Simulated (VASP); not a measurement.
# BN (P6_3mc) in VASP: single point with r2SCAN+D3(BJ)

Aim: the single point of BN with r2SCAN+D3(BJ).

Everything below comes from runs of VASP 6.6.1. Logs are shortened: lines on timing, memory, paths and dates and some standing lists are left out, and cuts for length are marked.

**1. The cell of the first run**

Symmetry: P6_3mc, No. 186, hexagonal system. The conventional cell has a = 2.572 Å, b = 2.572 Å, c = 4.253 Å, α = 90.00°, β = 90.00°, γ = 120.00°. Within 2.1 Å of B (site symmetry 3m) lie 4 N at 1.58 to 1.59 Å. N (site symmetry 3m) has 4 B at 1.58 to 1.59 Å within 2.1 Å.

**2. Single point, r2SCAN+D3(BJ) (6.09 Å³/atom)**

Input file POSCAR:

```
BN
1.0
    2.5717025362      0.0000000000      0.0000000000
   -1.2858512681      2.2271597274      0.0000000000
    0.0000000000      0.0000000000      4.2525838190
B N
2 2
Direct
    0.6666666667      0.3333333333      0.0000980210
    0.3333333333      0.6666666667      0.5000980210
    0.6666666667      0.3333333333      0.3749019790
    0.3333333333      0.6666666667      0.8749019790
```

Input file INCAR.step1:

```
PREC = Accurate
ENCUT = 1460
ISMEAR = 0
SIGMA = 0.05
LREAL = False
LASPH = True
NELM = 120
NBANDS = 16
GGA = PE
ALGO = Normal
EDIFF = 1E-5
LWAVE = True
LCHARG = False
GGA_COMPAT = False
```

Input file INCAR.step2:

```
PREC = Accurate
ENCUT = 1460
EDIFF = 1E-6
ISMEAR = 0
SIGMA = 0.05
LREAL = False
LASPH = True
NELM = 120
ALGO = Normal
ISIF = 2
LWAVE = False
LCHARG = True
METAGGA = R2SCAN
LMIXTAU = True
IVDW = 12
VDW_S6 = 1.0
VDW_S8 = 0.78981345
VDW_A1 = 0.49484001
VDW_A2 = 5.73083694
LELF = True
LVHAR = True
NBANDS = 16
ISTART = 1
GGA_COMPAT = False
```

Input file KPOINTS:

```
regular mesh
0
Gamma
  10 10 6
```

Potentials or basis: VASP PAW PBE potentials, release 64 (B_h, N_h).

On the command line:

```bash
cat potpaw_PBE.64/B_h/POTCAR potpaw_PBE.64/N_h/POTCAR > POTCAR
cp INCAR.step1 INCAR
mpirun -np 1 vasp_std > vasp.out
cp INCAR.step2 INCAR
mpirun -np 1 vasp_std > vasp.out
```

OUTCAR:

```text
PREC = Accurate
   ENCUT = 1460
   EDIFF = 1E-6
   ISMEAR = 0
   LREAL = False
   LASPH = True
   NELM = 120
   ISIF = 2
   METAGGA = R2SCAN
   IVDW = 12
   ISTART = 1
 IVDW          = 12

 ion  position               nearest neighbor table
   1  0.667  0.333  0.000-
   2  0.333  0.667  0.500-
   3  0.667  0.333  0.375-
   4  0.333  0.667  0.875-

  LATTYP: Found a hexagonal cell.
 ALAT       =     2.5717025362
 C/A-ratio  =     1.6536064180

  Lattice vectors:

 A1 = (   2.5717025362,   0.0000000000,   0.0000000000)
 A2 = (  -1.2858512681,   2.2271597274,   0.0000000000)
 A3 = (   0.0000000000,   0.0000000000,   4.2525838190)

Analysis of symmetry for initial positions (statically):
=====================================================================
 Subroutine PRICEL returns:
 Original cell was already a primitive cell.

 Routine SETGRP: Setting up the symmetry group for a
 hexagonal supercell.

 Subroutine GETGRP returns: Found 12 space group operations
 (whereof  6 operations were pure point group operations)
 out of a pool of 24 trial point group operations.

The static configuration has the point symmetry C_3v.
 The point group associated with its full space group is C_6v.

Analysis of symmetry for dynamics (positions and initial velocities):
=====================================================================
 Subroutine PRICEL returns:
 Original cell was already a primitive cell.

 Routine SETGRP: Setting up the symmetry group for a
 hexagonal supercell.

 Subroutine GETGRP returns: Found 12 space group operations
 (whereof  6 operations were pure point group operations)
 out of a pool of 24 trial point group operations.

The dynamic configuration has the point symmetry C_3v.
 The point group associated with its full space group is C_6v.

 Subroutine INISYM returns: Found 12 space group operations
 (whereof  6 operations are pure point group operations),
 and found     1 'primitive' translations

----------------------------------------------------------------------------------------

                                     Primitive cell

  volume of cell :      24.3571

  direct lattice vectors                    reciprocal lattice vectors
     2.571702536  0.000000000  0.000000000     0.388847460  0.224501186  0.000000000
    -1.285851268  2.227159727  0.000000000     0.000000000  0.449002372  0.000000000
     0.000000000  0.000000000  4.252583819     0.000000000  0.000000000  0.235151156

  length of vectors
     2.571702536  2.571702536  4.252583819     0.449002372  0.449002372  0.235151156

  position of ions in fractional coordinates (direct lattice)
     0.666666667  0.333333333  0.000098021
     0.333333333  0.666666667  0.500098021
     0.666666667  0.333333333  0.374901979
     0.333333333  0.666666667  0.874901979

  ion indices of the primitive-cell ions
   primitive index   ion index
                 1           1
                 2           2
                 3           3
                 4           4

----------------------------------------------------------------------------------------

 KPOINTS: regular mesh

Automatic generation of k-mesh.
 Grid dimensions read from file:
 generate k-points for:   10   10    6

 Generating k-lattice:

  Cartesian coordinates                     Fractional coordinates (reciprocal lattice)
     0.038884746  0.022450119  0.000000000     0.100000000 -0.000000000  0.000000000
     0.000000000  0.044900237  0.000000000     0.000000000  0.100000000  0.000000000
     0.000000000  0.000000000  0.039191859     0.000000000  0.000000000  0.166666667

  Length of vectors
     0.044900237  0.044900237  0.039191859

  Shift w.r.t. Gamma in fractional coordinates (k-lattice)
     0.000000000  0.000000000  0.000000000

 Subroutine IBZKPT returns following result:
 ===========================================

 Found     56 irreducible k-points:

 Following reciprocal coordinates:
            Coordinates               Weight
  0.000000  0.000000  0.000000      1.000000
  0.100000 -0.000000  0.000000      6.000000
  0.200000 -0.000000  0.000000      6.000000
  0.300000  0.000000  0.000000      6.000000
  0.400000  0.000000  0.000000      6.000000
  0.500000  0.000000  0.000000      3.000000
[... 16 lines left out ...]
  0.300000  0.100000  0.166667     24.000000
  0.400000  0.100000  0.166667     24.000000
 [... further k-points ...]
   k-points           NKPTS =     56   k-points in BZ     NKDIM =     56   number of bands    NBANDS=     16
   number of dos      NEDOS =    301   number of ions     NIONS =      4
   total plane-waves  NPLWV =  55296
   dimension x,y,z NGX =    32 NGY =   32 NGZ =   54
   dimension x,y,z NGXF=    64 NGYF=   64 NGZF=  108
   ions per type =               2   2
   NGX,Y,Z   is equivalent  to a cutoff of  20.69, 20.69, 21.11 a.u.
   NGXF,Y,Z  is equivalent  to a cutoff of  41.37, 41.37, 42.22 a.u.
 SYSTEM =  unknown system
   PREC   = accura    normal or accurate (medium, high low for compatibility)
   ISTART =      1    job   : 0-new  1-cont  2-samecut
   ICHARG =      0    charge: 1-file 2-atom 10-const
   ISPIN  =      1    spin polarized calculation?
   LNONCOLLINEAR =      F non collinear calculations
   LSORBIT =      F    spin-orbit coupling
   LASPH  =      T    aspherical Exc in radial PAW
   ENCUT  = 1460.0 eV 107.31 Ry   10.36 a.u.   8.01  8.01 13.25*2*pi/ulx,y,z
   NELM   =    120;   NELMIN=  2; NELMDL=  0     # of ELM steps
   EDIFF  = 0.1E-05   stopping-criterion for ELM
   LREAL  =      F    real-space projection
   EDIFFG = 0.1E-04   stopping-criterion for IOM
   NSW    =      0    number of steps for IOM
   IBRION =     -1    ionic relax: 0-MD 1-quasi-New 2-CG
   NFREE  =      0    steps in history (QN), initial steepest desc. (CG)
   ISIF   =      2    stress and relaxation
   ISYM   =      2    0-nonsym 1-usesym 2-fastsym
   POTIM  = 0.5000    time-step for ionic-motion
   TEBEG  =    0.0;   TEEND  =   0.0 temperature during run
   PSTRESS=    0.0 pullay stress
   NELECT =      16.0000    total number of electrons
   NUPDOWN=      -1.0000    fix difference up-down
   EMIN   =  10.00;   EMAX   =-10.00  energy-range for DOS
   EFERMI =   0.00;   METHOD = LEGACY
   ISMEAR =     0;   SIGMA  =   0.05  broadening in eV -4-tet -1-fermi 0-gaus
   EFERMI_NEDOS =   21; number of points for ismear=-14 and -15
   IALGO  =     38    algorithm
   IMIX   =      4    mixing-type and parameters
     AMIX     =   0.40;   BMIX     =  1.00
     AMIX_MAG =   1.60;   BMIX_MAG =  1.00
  volume/ion in A,a.u.               =       6.09        41.09
  Fermi-wavevector in a.u.,A,eV,Ry     =   1.423114  2.689296 27.555264  2.025255
  Thomas-Fermi vector in A             =   2.543746
   LORBIT       =      0    0 simple, 1 ext, 2 COOP (PROOUT), +10 PAW based schemes
   METAGGA = R2SCAN    functional components
   LHFCALC =     F    Hartree Fock is set to
   AEXX    =    0.0000 exact exchange contribution
   IVDW    =    12    specifies the selected vdW correction
   LEPSILON=     F    determine dielectric tensor
   LRPA    =     F    only Hartree local field effects (RPA)
 non-spin polarized calculation
 Gauss-broadening in eV      SIGMA  =   0.05
  energy-cutoff  :     1460.00
  volume of cell :       24.36
 maximum number of plane-waves:      3106
   NGX = 17   NGY = 17   NGZ = 27

 number of electron      16.0000000 magnetization

 Free energy of the ion-electron system (eV)
  ---------------------------------------------------
  ext. energy  EPLUGINS =         0.00000000
  ---------------------------------------------------
  free energy    TOTEN  =       -38.29970937 eV

  energy without entropy =      -38.29970937  energy(sigma->0) =      -38.29970937

 E-fermi :   8.9249     XC(G=0): -13.5832

 val. band max:        8.6534482313   @ k =   0.0000   0.0000   0.0000
 cond. band min:      14.6365844795   @ k =   0.3000   0.3000   0.0000
 fundamental gap:      5.9831362482
 Fermi energy:         8.9249388119

 k-point     1 :       0.0000    0.0000    0.0000
  band No.  band energies     occupation
      1     -12.4501      2.00000
      2      -8.3616      2.00000
      3      -2.3510      2.00000
      4       6.5183      2.00000
      5       6.5183      2.00000
      6       8.4083      2.00000
[... 8 lines left out ...]
     15      21.1923      0.00000
     16      25.6713      0.00000

 k-point     2 :       0.1000   -0.0000    0.0000
  band No.  band energies     occupation
      1     -12.2307      2.00000
      2      -8.1958      2.00000
      3      -2.1324      2.00000
      4       5.5234      2.00000
      5       6.1227      2.00000
      6       7.8164      2.00000
[... 8 lines left out ...]
     15      21.8367      0.00000
     16      25.3050      0.00000

 k-point     3 :       0.2000   -0.0000    0.0000
  band No.  band energies     occupation
      1     -11.5845      2.00000
      2      -7.7361      2.00000
      3      -1.4903      2.00000
      4       3.3115      2.00000
      5       5.2660      2.00000
      6       5.8834      2.00000
[... 8 lines left out ...]
     15      23.4324      0.00000
     16      24.4858      0.00000

 k-point     4 :       0.3000    0.0000    0.0000
  band No.  band energies     occupation
      1     -10.5575      2.00000
      2      -7.1406      2.00000
      3      -0.4779      2.00000
      4       0.9798      2.00000
      5       3.6688      2.00000
      6       4.4190      2.00000
[... 8 lines left out ...]
     15      25.1936      0.00000
     16      25.3109      0.00000

 k-point     5 :       0.4000    0.0000    0.0000
  band No.  band energies     occupation
      1      -9.2888      2.00000
      2      -6.8405      2.00000
      3      -0.6193      2.00000
      4       0.7160      2.00000
      5       1.7657      2.00000
      6       3.8388      2.00000
[... 8 lines left out ...]
     15      25.4889      0.00000
     16      26.7995      0.00000

 k-point     6 :       0.5000    0.0000    0.0000
  band No.  band energies     occupation
      1      -8.4178      2.00000
      2      -7.0841      2.00000
      3      -1.0069      2.00000
      4       0.6947      2.00000
      5       1.6511      2.00000
      6       3.6353      2.00000
[... 8 lines left out ...]
     15      25.9434      0.00000
     16      27.3621      0.00000
[... 267 lines left out ...]
 k-point    21 :       0.1000    0.1000    0.1667
  band No.  band energies     occupation
      1     -11.6334      2.00000
      2      -8.3728      2.00000
      3      -0.9450      2.00000
      4       4.3124      2.00000
      5       5.2107      2.00000
      6       6.2901      2.00000
[... 8 lines left out ...]
     15      22.9759      0.00000
     16      24.6813      0.00000

 k-point    22 :       0.2000    0.1000    0.1667
  band No.  band energies     occupation
      1     -10.8008      2.00000
      2      -7.7661      2.00000
      3      -0.2962      2.00000
      4       2.3599      2.00000
      5       3.7069      2.00000
      6       4.8255      2.00000
[... 8 lines left out ...]
     15      24.2792      0.00000
     16      24.9385      0.00000

 k-point    23 :       0.3000    0.1000    0.1667
  band No.  band energies     occupation
      1      -9.6504      2.00000
      2      -7.1348      2.00000
      3      -0.3217      2.00000
      4       1.3111      2.00000
      5       2.1360      2.00000
      6       3.6667      2.00000
[... 8 lines left out ...]
     15      25.2737      0.00000
     16      25.7628      0.00000

 k-point    24 :       0.4000    0.1000    0.1667
  band No.  band energies     occupation
      1      -8.4630      2.00000
      2      -6.9975      2.00000
      3      -1.1391      2.00000
      4       0.5078      2.00000
      5       2.2266      2.00000
      6       3.2520      2.00000
[... 8 lines left out ...]
     15      26.2080      0.00000
     16      26.5843      0.00000

 [... further k-points ...]

------------------------ aborting loop because EDIFF is reached ----------------------------------------

 Edisp (eV)   -0.38124

 E8    (eV) :    -0.0818

  FORCE on cell =-STRESS in cart. coord.  units (eV):
  Direction    XX          YY          ZZ          XY          YZ          ZX
  --------------------------------------------------------------------------------------
  -------------------------------------------------------------------------------------
  Total      -2.26722    -2.26722    -2.24333     0.00000     0.00000     0.00000
  in kB    -149.13502  -149.13502  -147.56346     0.00000     0.00000     0.00000
  external pressure =     -148.61 kB  Pullay stress =        0.00 kB

 VOLUME and BASIS-vectors are now :
 -----------------------------------------------------------------------------
  energy-cutoff  :     1460.00
  volume of cell :       24.36
      direct lattice vectors                 reciprocal lattice vectors
     2.571702536  0.000000000  0.000000000     0.388847460  0.224501186  0.000000000
    -1.285851268  2.227159727  0.000000000     0.000000000  0.449002372  0.000000000
     0.000000000  0.000000000  4.252583819     0.000000000  0.000000000  0.235151156

 POSITION                                       TOTAL-FORCE (eV/Angst)
 -----------------------------------------------------------------------------------
      1.28585      0.74239      0.00042         0.000000     -0.000000     -0.003615
     -0.00000      1.48477      2.12671        -0.000000      0.000000     -0.003615
      1.28585      0.74239      1.59430        -0.000000      0.000000      0.003615
     -0.00000      1.48477      3.72059         0.000000     -0.000000      0.003615
 -----------------------------------------------------------------------------------
    total drift:                               -0.000000     -0.000000      0.006442

  FREE ENERGIE OF THE ION-ELECTRON SYSTEM (eV)
  ---------------------------------------------------
  free  energy   TOTEN  =       -38.6809488757 eV

  energy  without entropy=      -38.6809488757  energy(sigma->0) =      -38.68094888
```

Wall time 2.7 min (1 thread of Intel Xeon Platinum 8488C (Sapphire Rapids), shared host); peak memory 0.28 GiB.

Results:

* Free energy: -38.6809 eV
* Pressure: -14.9 GPa
* Largest force: 0.004 eV/Å
* Band gap on the k mesh: 5.98 eV (least direct gap 8.82 eV)
* Dispersion energy per atom: -0.095 eV

Forces on the atoms (eV/Å):
```
B    0.000  0.000 -0.004
B    0.000  0.000 -0.004
N    0.000  0.000  0.004
N    0.000  0.000  0.004
```

Caveat: the cell stands under tension; the PAW data sets were made with another functional, which shifts forces and pressure a little. r2SCAN opens gaps a little over a GGA but as a rule still falls short of measured ones.
